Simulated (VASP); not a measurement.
# GaP (F-43m) in VASP: vibrations by perturbation theory with PBE

Aim: the vibrations by perturbation theory of GaP with PBE.

Everything below comes from runs of VASP 6.6.1. Logs are shortened: lines on timing, memory, paths and dates and some standing lists are left out, and cuts for length are marked.

## 1. The cell of the first run

Symmetry: F-43m, No. 216, cubic system. The conventional cell has a = 5.451 Å, b = 5.451 Å, c = 5.451 Å, α = 90.00°, β = 90.00°, γ = 90.00°. Within 3.1 Å of Ga (site symmetry -43m) lie 4 P at 2.36 Å. P (site symmetry -43m) has 4 Ga at 2.36 Å within 3.1 Å.

## 2. Vibrations by perturbation theory, PBE

Contents of INCAR:

```
SYSTEM = GaP
  PREC = Accurate
  ENCUT = 500
  EDIFF = 1E-8
  ISMEAR = 0
  SIGMA = 0.01
  LREAL = .FALSE.
  LASPH = .TRUE.
  NELM = 120
  ALGO = Normal
  ISIF = 2
  LWAVE = .FALSE.
  LCHARG = .TRUE.
  GGA = PE
  NBANDS = 16
  IBRION = 8
  NSW = 1
  GGA_COMPAT = .FALSE.
```

Contents of KPOINTS:

```
regular mesh
0
G
  6 6 6
  0 0 0
```

Contents of POSCAR:

```
GaP
1.0
    0.0000000000      2.7252500000      2.7252500000
    2.7252500000      0.0000000000      2.7252500000
    2.7252500000      2.7252500000      0.0000000000
Ga P
1 1
Direct
    0.0000000000      0.0000000000      0.0000000000
    0.2500000000      0.2500000000      0.2500000000
```

Potentials or basis: VASP PAW PBE potentials, release 64 (Ga_d, P).

On the command line:

```console
$ cat potpaw_PBE.64/Ga_d/POTCAR potpaw_PBE.64/P/POTCAR > POTCAR
$ mpirun -np 1 vasp_std > vasp.out
```

OUTCAR:

```text
SYSTEM = GaP
   PREC = Accurate
   ENCUT = 500
   EDIFF = 1E-8
   ISMEAR = 0
   LREAL = .FALSE.
   LASPH = .TRUE.
   NELM = 120
   ISIF = 2
   GGA = PE
   IBRION = 8
   NSW = 1

 ion  position               nearest neighbor table
   1  0.000  0.000  0.000-   2 2.36   2 2.36   2 2.36   2 2.36
   2  0.250  0.250  0.250-   1 2.36   1 2.36   1 2.36   1 2.36

  LATTYP: Found a face centered cubic cell.
 ALAT       =     5.4505000000

  Lattice vectors:

 A1 = (   0.0000000000,   2.7252500000,   2.7252500000)
 A2 = (   2.7252500000,   0.0000000000,   2.7252500000)
 A3 = (   2.7252500000,   2.7252500000,   0.0000000000)

Analysis of symmetry for initial positions (statically):
=====================================================================
 Subroutine PRICEL returns:
 Original cell was already a primitive cell.

 Routine SETGRP: Setting up the symmetry group for a
 face centered cubic supercell.

 Subroutine GETGRP returns: Found 24 space group operations
 (whereof 24 operations were pure point group operations)
 out of a pool of 48 trial point group operations.

The static configuration has the point symmetry T_d .

Analysis of symmetry for dynamics (positions and initial velocities):
=====================================================================
 Subroutine PRICEL returns:
 Original cell was already a primitive cell.

 Routine SETGRP: Setting up the symmetry group for a
 face centered cubic supercell.

 Subroutine GETGRP returns: Found 24 space group operations
 (whereof 24 operations were pure point group operations)
 out of a pool of 48 trial point group operations.

The dynamic configuration has the point symmetry T_d .

 Subroutine INISYM returns: Found 24 space group operations
 (whereof 24 operations are pure point group operations),
 and found     1 'primitive' translations

----------------------------------------------------------------------------------------

                                     Primitive cell

  volume of cell :      40.4808

  direct lattice vectors                    reciprocal lattice vectors
     0.000000000  2.725250000  2.725250000    -0.183469406  0.183469406  0.183469406
     2.725250000  0.000000000  2.725250000     0.183469406 -0.183469406  0.183469406
     2.725250000  2.725250000  0.000000000     0.183469406  0.183469406 -0.183469406

  length of vectors
     3.854085511  3.854085511  3.854085511     0.317778334  0.317778334  0.317778334

  position of ions in fractional coordinates (direct lattice)
     0.000000000  0.000000000  0.000000000
     0.250000000  0.250000000  0.250000000

  ion indices of the primitive-cell ions
   primitive index   ion index
                 1           1
                 2           2

----------------------------------------------------------------------------------------

 KPOINTS: regular mesh

Automatic generation of k-mesh.
 Grid dimensions read from file:
 generate k-points for:    6    6    6

 Generating k-lattice:

  Cartesian coordinates                     Fractional coordinates (reciprocal lattice)
    -0.030578234  0.030578234  0.030578234     0.166666667  0.000000000  0.000000000
     0.030578234 -0.030578234  0.030578234     0.000000000  0.166666667  0.000000000
     0.030578234  0.030578234 -0.030578234     0.000000000  0.000000000  0.166666667

  Length of vectors
     0.052963056  0.052963056  0.052963056

  Shift w.r.t. Gamma in fractional coordinates (k-lattice)
     0.000000000  0.000000000  0.000000000

 Subroutine IBZKPT returns following result:
 ===========================================

 Found     16 irreducible k-points:

 Following reciprocal coordinates:
            Coordinates               Weight
  0.000000  0.000000  0.000000      1.000000
  0.166667  0.000000  0.000000      8.000000
  0.333333  0.000000  0.000000      8.000000
  0.500000  0.000000  0.000000      4.000000
  0.166667  0.166667  0.000000      6.000000
  0.333333  0.166667  0.000000     24.000000
[... 8 lines left out ...]
 -0.333333  0.333333  0.166667     24.000000
 -0.333333  0.500000  0.166667     12.000000
   k-points           NKPTS =     16   k-points in BZ     NKDIM =     16   number of bands    NBANDS=     16
   number of dos      NEDOS =    301   number of ions     NIONS =      2
   total plane-waves  NPLWV =  21952
   dimension x,y,z NGX =    28 NGY =   28 NGZ =   28
   dimension x,y,z NGXF=    56 NGYF=   56 NGZF=   56
   ions per type =               1   1
   NGX,Y,Z   is equivalent  to a cutoff of  12.08, 12.08, 12.08 a.u.
   NGXF,Y,Z  is equivalent  to a cutoff of  24.16, 24.16, 24.16 a.u.
 SYSTEM =  GaP
   PREC   = accura    normal or accurate (medium, high low for compatibility)
   ISTART =      0    job   : 0-new  1-cont  2-samecut
   ICHARG =      2    charge: 1-file 2-atom 10-const
   ISPIN  =      1    spin polarized calculation?
   LNONCOLLINEAR =      F non collinear calculations
   LSORBIT =      F    spin-orbit coupling
   LASPH  =      T    aspherical Exc in radial PAW
   ENCUT  =  500.0 eV  36.75 Ry    6.06 a.u.   7.03  7.03  7.03*2*pi/ulx,y,z
   NELM   =    120;   NELMIN=  2; NELMDL= -5     # of ELM steps
   EDIFF  = 0.1E-07   stopping-criterion for ELM
   LREAL  =      F    real-space projection
   EDIFFG = 0.1E-06   stopping-criterion for IOM
   NSW    =      1    number of steps for IOM
   IBRION =      8    ionic relax: 0-MD 1-quasi-New 2-CG
   NFREE  =      0    steps in history (QN), initial steepest desc. (CG)
   ISIF   =      2    stress and relaxation
   ISYM   =      2    0-nonsym 1-usesym 2-fastsym
   POTIM  = 0.5000    time-step for ionic-motion
   TEBEG  =    0.0;   TEEND  =   0.0 temperature during run
   PSTRESS=    0.0 pullay stress
   NELECT =      18.0000    total number of electrons
   NUPDOWN=      -1.0000    fix difference up-down
   EMIN   =  10.00;   EMAX   =-10.00  energy-range for DOS
   EFERMI =   0.00;   METHOD = LEGACY
   ISMEAR =     0;   SIGMA  =   0.01  broadening in eV -4-tet -1-fermi 0-gaus
   EFERMI_NEDOS =   21; number of points for ismear=-14 and -15
   IALGO  =     38    algorithm
   IMIX   =      4    mixing-type and parameters
     AMIX     =   0.40;   BMIX     =  1.00
     AMIX_MAG =   1.60;   BMIX_MAG =  1.00
  volume/ion in A,a.u.               =      20.24       136.59
  Fermi-wavevector in a.u.,A,eV,Ry     =   1.249538  2.361284 21.243377  1.561344
  Thomas-Fermi vector in A             =   2.383574
   LORBIT       =      0    0 simple, 1 ext, 2 COOP (PROOUT), +10 PAW based schemes
   GGA     = PE    functional components
   LHFCALC =     F    Hartree Fock is set to
   AEXX    =    0.0000 exact exchange contribution
   IVDW    =     0    specifies the selected vdW correction
   LEPSILON=     F    determine dielectric tensor
   LRPA    =     F    only Hartree local field effects (RPA)
 non-spin polarized calculation
 Gauss-broadening in eV      SIGMA  =   0.01
  energy-cutoff  :      500.00
  volume of cell :       40.48
 maximum number of plane-waves:      1056
   NGX = 13   NGY = 13   NGZ = 13

--------------------------------------- Ionic step        1  -------------------------------------------

 number of electron      18.0000016 magnetization

 Free energy of the ion-electron system (eV)
  ---------------------------------------------------
  ext. energy  EPLUGINS =         0.00000000
  ---------------------------------------------------
  free energy    TOTEN  =        -9.10227166 eV

  energy without entropy =       -9.10227166  energy(sigma->0) =       -9.10227166

 E-fermi :   4.7668     XC(G=0):  -9.8298

 val. band max:        4.6590758276   @ k =   0.0000   0.0000   0.0000
 cond. band min:       6.3100782398   @ k =   0.5000   0.5000   0.0000
 fundamental gap:      1.6510024122
 Fermi energy:         4.7668122186

 k-point     1 :       0.0000    0.0000    0.0000
  band No.  band energies     occupation
      1      -9.8994      2.00000
      2      -9.8994      2.00000
      3      -9.8994      2.00000
      4      -9.7999      2.00000
      5      -9.7999      2.00000
      6      -7.8339      2.00000
[... 283 lines left out ...]
      5      -9.7867      2.00000
      6      -4.7983      2.00000
[... 8 lines left out ...]
     15      16.5630      0.00000
     16      18.2632      0.00000

------------------------ aborting loop because EDIFF is reached ----------------------------------------

  FORCE on cell =-STRESS in cart. coord.  units (eV):
  Direction    XX          YY          ZZ          XY          YZ          ZX
  --------------------------------------------------------------------------------------
  -------------------------------------------------------------------------------------
  Total        0.6306833      0.6306833      0.6306833      0.0000000     -0.0000000     -0.0000000
  in kB       24.9616256     24.9616256     24.9616256      0.0000000     -0.0000000     -0.0000000
  external PRESSURE =      24.9616256 kB  Pullay stress =       0.0000000 kB

 VOLUME and BASIS-vectors are now :
 -----------------------------------------------------------------------------
  energy-cutoff  :      500.00
  volume of cell :       40.48
      direct lattice vectors                 reciprocal lattice vectors
     0.000000000  2.725250000  2.725250000    -0.183469406  0.183469406  0.183469406
     2.725250000  0.000000000  2.725250000     0.183469406 -0.183469406  0.183469406
     2.725250000  2.725250000  0.000000000     0.183469406  0.183469406 -0.183469406

 POSITION                                       TOTAL-FORCE (eV/Angst)
 -----------------------------------------------------------------------------------
      0.00000      0.00000      0.00000         0.000000      0.000000      0.000000
      1.36262      1.36262      1.36262        -0.000000     -0.000000     -0.000000
 -----------------------------------------------------------------------------------
    total drift:                                0.000001      0.000001      0.000001

  FREE ENERGIE OF THE ION-ELECTRON SYSTEM (eV)
  ---------------------------------------------------
  free  energy   TOTEN  =        -9.1022716641 eV

  energy  without entropy=       -9.1022716641  energy(sigma->0) =       -9.10227166

[... ionic steps 2 to 3 ...]

--------------------------------------- Ionic step        4  -------------------------------------------

------------------------ aborting loop because EDIFF is reached ----------------------------------------

[... ionic steps 5 to 6 ...]

--------------------------------------- Ionic step        7  -------------------------------------------

 Free energy of the ion-electron system (eV)
  ---------------------------------------------------
  ---------------------------------------------------
  free energy    TOTEN  =        -0.04793418 eV

  energy without entropy =       -0.04793418

------------------------ aborting loop because EDIFF is reached ----------------------------------------

 INTERNAL STRAIN TENSOR  FOR ION    2  DIRECTION 1   (eV/Angst):
 -----------------------------------------------------------------------------
     0.01516  0.00000  0.00000
     0.00000 -0.00510 -7.41688
     0.00000 -7.41688 -0.00510

 INTERNAL STRAIN TENSOR FOR ION    2 for displacements in x,y,z  (eV/Angst):
          X           Y           Z          XY          YZ          ZX
  --------------------------------------------------------------------------------
  x     0.00000    -0.00000    -0.00000     0.00000    -7.41688     0.00000
  y    -0.00000     0.00000    -0.00000     0.00000     0.00000    -7.41688
  z    -0.00000    -0.00000     0.00000    -7.41688     0.00000     0.00000

 SECOND DERIVATIVES (NOT SYMMETRIZED)
 ------------------------------------
               1X          1Y          1Z          2X          2Y          2Z
  1X   -10.075706    0.000000    0.000000   10.075706    0.000000    0.000000
  1Y     0.000000  -10.075706    0.000000    0.000000   10.075706    0.000000
  1Z     0.000000    0.000000  -10.075706    0.000000    0.000000   10.075706
  2X    10.040273    0.000000    0.000000  -10.040273    0.000000    0.000000
  2Y     0.000000   10.040273    0.000000    0.000000  -10.040273    0.000000
  2Z     0.000000    0.000000   10.040273    0.000000    0.000000  -10.040273

 Eigenvectors and eigenvalues of the dynamical matrix
 ----------------------------------------------------

   1 f  =   10.702391 THz    67.245106 2PiTHz  356.993340 cm-1    44.261513 meV
             X         Y         Z           dx          dy          dz
      0.000000  0.000000  0.000000     0.000000    0.555290    0.000000
      1.362625  1.362625  1.362625     0.000000   -0.831657    0.000000
[... 21 lines left out ...]
   6 f/i=    0.008706 THz     0.054700 2PiTHz    0.290393 cm-1     0.036004 meV
             X         Y         Z           dx          dy          dz
      0.000000  0.000000  0.000000     0.000000    0.000000    0.831657
      1.362625  1.362625  1.362625     0.000000    0.000000    0.555290

--------------------------------------------------------------------------------------------------------

 ELASTIC MODULI CONTR FROM IONIC RELAXATION (kBar)
 Direction    XX          YY          ZZ          XY          YZ          ZX
 --------------------------------------------------------------------------------
 XX          -0.0000     -0.0000     -0.0000      0.0000      0.0000      0.0000
 YY          -0.0000     -0.0000     -0.0000      0.0000      0.0000      0.0000
 ZZ          -0.0000     -0.0000     -0.0000      0.0000      0.0000      0.0000
 XY           0.0000      0.0000      0.0000   -214.1410     -0.0000     -0.0000
 YZ           0.0000      0.0000      0.0000     -0.0000   -214.1410      0.0000
 ZX           0.0000      0.0000      0.0000     -0.0000      0.0000   -214.1410
 --------------------------------------------------------------------------------
```

Wall time 3.5 min (1 thread of Intel Xeon 8481C, shared host); peak memory 0.21 GiB.

What came out:

- Highest phonon frequency at Γ, LO-TO splitting left out: 357 cm⁻¹

Phonon frequencies in cm⁻¹ (negative: imaginary):
```
              q point        frequencies
(0.000, 0.000, 0.000)  0 0 0 357 357 357
```

Caveat: the cell stands under pressure or tension, which shifts response properties.
